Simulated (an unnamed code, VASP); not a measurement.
## Two plane-wave programs on Ag

INCAR

```
SYSTEM = Ag
ALGO     = Normal         ! electronic algorithm
EDIFF    = 1E-7           ! SCF threshold, eV
EDIFFG   = -0.01          ! ionic threshold
ENCUT    = 600            ! plane-wave cutoff, eV
GGA      = RE             ! functional
IBRION   = 2              ! ionic algorithm
ISIF     = 3              ! what is computed and relaxed
ISMEAR   = -1             ! smearing method
LASPH    = .TRUE.         ! aspherical terms in the spheres
LCHARG   = .FALSE.        ! write CHGCAR
LREAL    = .FALSE.        ! projectors in reciprocal space
LWAVE    = .FALSE.        ! write WAVECAR
NELM     = 80             ! most SCF steps
NSW      = 80             ! ionic steps
PREC     = Accurate       ! precision mode
SIGMA    = 0.1            ! smearing width, eV
```

The input KPOINTS:

```
k-points
0
G
  10 10 10
  0 0 0
```

File POSCAR:

```
Ag
1.0
    0.0000000000      2.8449690438      2.8449690438
    2.8449690438      0.0000000000      2.8449690438
    2.8449690438      2.8449690438      0.0000000000
Ag
2
Direct
    0.1250000000      0.1250000000      0.1250000000
    0.8750000000      0.8750000000      0.8750000000
```

Input for the unnamed code:

```yaml
crystal:
  lattice:
    - [0.0, 2.8449690438, 2.8449690438]
    - [2.8449690438, 0.0, 2.8449690438]
    - [2.8449690438, 2.8449690438, 0.0]
  atoms:
    - { symbol: Ag, position: [0.125, 0.125, 0.125] }
    - { symbol: Ag, position: [0.875, 0.875, 0.875] }
hamiltonian:
  xc: revpbe
  pseudopotentials:
    kind: paw
    paw:
      Ag: "pseudopotentials/Ag.paw"
basis:
  ecutwfc: 420
  fft_grid_basis: typed
kpoints:
  mp_grid: { grid: [10, 10, 10], shift: [0, 0, 0] }
magnetization:
  spin_polarized: false
scf:
  occupations: { method: fermi_dirac, width: 0.1 }
relax:
  max_steps: 60
  f_tol: 0.01
  cell: {}
```

Alike in both runs: task relaxation of cell and atoms; functional revPBE; k mesh 10 × 10 × 10; occupations fermi-dirac, width 0.1 eV; no spin polarisation.

```csv
,VASP,unnamed code
version,VASP 6.6.1,unnamed code
potentials or method,"VASP PAW PBE potentials, release 64 (Ag), cutoff 600 eV","plane waves (420 eV) with PAW, scalar-relativistic"
valence electrons in the cell,22,38
```

|  | VASP | unnamed code | unnamed code less VASP |
| --- | --- | --- | --- |
| relaxed volume (Å³/atom) | 31.77 | 31.71 | -0.057 |
| relaxed cell length with the largest relative difference (Å) | 4.479 | 4.476 | -0.0027 |

VASP's potentials were made for PBE, not for revPBE. VASP's potentials hold 22 valence electrons a cell and the unnamed code's 38, so a difference there can come from the potentials and not from the codes.

Noted on VASP's run: the volume moved by over 15 %.

Run times:

- unnamed code: 18 s of wall time on 2 threads of an Arm Neoverse N1.

Each run was timed once on a host shared with other jobs, which can slow it. The unnamed code's time covers its whole relaxation, of 9 steps. The unnamed code was a development build. These times show the scale of the cost.
